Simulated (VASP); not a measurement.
BaH4, 5 atoms in the cell. The structure is trigonal, space group R-3m (No. 166). Conventional cell: a = 4.582 Å, b = 4.582 Å, c = 10.608 Å, α = 90.00°, β = 90.00°, γ = 120.00°. Within 3.6 Å of Ba (site symmetry -3m) lie 20 H at 2.75 to 3.41 Å. Within 1.1 Å of H (site symmetry 3m) lie 1 H at 0.77 Å. H (site symmetry 3m) has 11 H at 2.17 to 3.08 Å and 4 Ba at 2.75 to 2.76 Å within 3.1 Å. 

* Program: VASP 6.6.1
* Task: single point
* Functional: PBEsol
* Potentials or basis: VASP PAW PBE potentials, release 64 (Ba_sv, H)
* Cutoff: 500 eV
* k mesh: 6 × 6 × 6
* Occupations: gaussian, width 0.02 eV
* Spin: no spin polarisation
* Dipole correction: no
* Further INCAR settings: ALGO = Normal; EDIFF = 1e-06; NBANDS = 15

Potentials or basis: VASP PAW PBE potentials, release 64 (Ba_sv, H).

Launch:

```console
$ cat potpaw_PBE.64/Ba_sv/POTCAR potpaw_PBE.64/H/POTCAR > POTCAR
$ mpirun -np 1 vasp_std > vasp.out
```

Hardware: 1 thread of Intel(R) Xeon(R) Processor (Emerald Rapids) (shared host).

Task: Estimate the wall time of this run.

Result: Wall time 21 s on 1 thread of Intel(R) Xeon(R) Processor (Emerald Rapids), with other jobs on the host, peak memory 0.19 GiB. Counts: scf iterations 13, k points 32.
